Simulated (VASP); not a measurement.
Write the native input for VASP 6.6.1 that does the following.

| Property | Result |
| --- | --- |
| Task | single point |
| Functional | PBE |
| Potentials or basis | VASP PAW PBE potentials, release 64 (Sr_sv, In_d, Ir) |
| Cutoff | 400 eV |
| k mesh | 8 × 8 × 8 |
| Occupations | fermi-dirac, width 0.1 eV |
| Spin | no spin polarisation |
| Dipole correction | no |
| k mesh for the DOS | 12 × 12 × 12 |
| Occupations for the DOS | tetrahedron |
| Further INCAR settings | ALGO = Normal; EDIFF = 1e-06 |

The system is SrInIr4.

```xyz
6
Lattice="0.0000 3.7944 3.7944 3.7944 0.0000 3.7944 3.7944 3.7944 0.0000" Properties=species:S:1:pos:R:3 pbc="T T T"
Sr    5.6915    5.6915    5.6915
In    0.0000    0.0000    0.0000
Ir    2.8410    2.8410    2.8410
Ir    2.8410    4.7477    4.7477
Ir    4.7477    4.7477    2.8410
Ir    4.7477    2.8410    4.7477
```

One way to write it, as run:

POSCAR

```
SrInIr4
1.0
    0.0000000000      3.7943650000      3.7943650000
    3.7943650000      0.0000000000      3.7943650000
    3.7943650000      3.7943650000      0.0000000000
Sr In Ir
1 1 4
Direct
    0.7500000000      0.7500000000      0.7500000000
    0.0000000000      0.0000000000      0.0000000000
    0.3743700000      0.3743700000      0.3743700000
    0.8768900000      0.3743700000      0.3743700000
    0.3743700000      0.3743700000      0.8768900000
    0.3743700000      0.8768900000      0.3743700000
```

INCAR.step1

```
SYSTEM = SrInIr4
PREC = Accurate
ENCUT = 400
EDIFF = 1E-6
ISMEAR = -1
SIGMA = 0.1
LREAL = .False.
LASPH = .True.
NELM = 120
ALGO = Normal
ISIF = 2
LWAVE = .False.
LCHARG = .True.
LMAXMIX = 4
GGA = PE
NBANDS = 38
GGA_COMPAT = .False.
NEDOS = 2001
LORBIT = 11
```

KPOINTS.step1

```
regular mesh
0
Gamma
  8 8 8
  0 0 0
```

INCAR.step2

```
SYSTEM = SrInIr4
PREC = Accurate
ENCUT = 400
EDIFF = 1E-6
ISMEAR = -5
SIGMA = 0.1
LREAL = .False.
LASPH = .True.
NELM = 120
ALGO = Normal
ISIF = 2
LWAVE = .False.
LCHARG = .False.
LMAXMIX = 4
GGA = PE
LORBIT = 11
NEDOS = 2001
ICHARG = 11
GGA_COMPAT = .False.
```

KPOINTS.step2

```
regular mesh
0
Gamma
  12 12 12
  0 0 0
```

Potentials or basis: VASP PAW PBE potentials, release 64 (Sr_sv, In_d, Ir).

Run with:

```console
$ cat potpaw_PBE.64/Sr_sv/POTCAR potpaw_PBE.64/In_d/POTCAR potpaw_PBE.64/Ir/POTCAR > POTCAR
$ cp INCAR.step1 INCAR
$ cp KPOINTS.step1 KPOINTS
$ mpirun -np 1 vasp_std > vasp.out
$ cp INCAR.step2 INCAR
$ cp KPOINTS.step2 KPOINTS
$ mpirun -np 1 vasp_std > vasp.out
```

Results of the run:

```
Valence electrons inside the program's atomic spheres : Sr 8.20; In 11.26; Ir 8.27
```

Run time: 4.6 min on 1 thread of Intel Xeon 8481C, with other jobs on the host, peak memory 0.33 GiB.
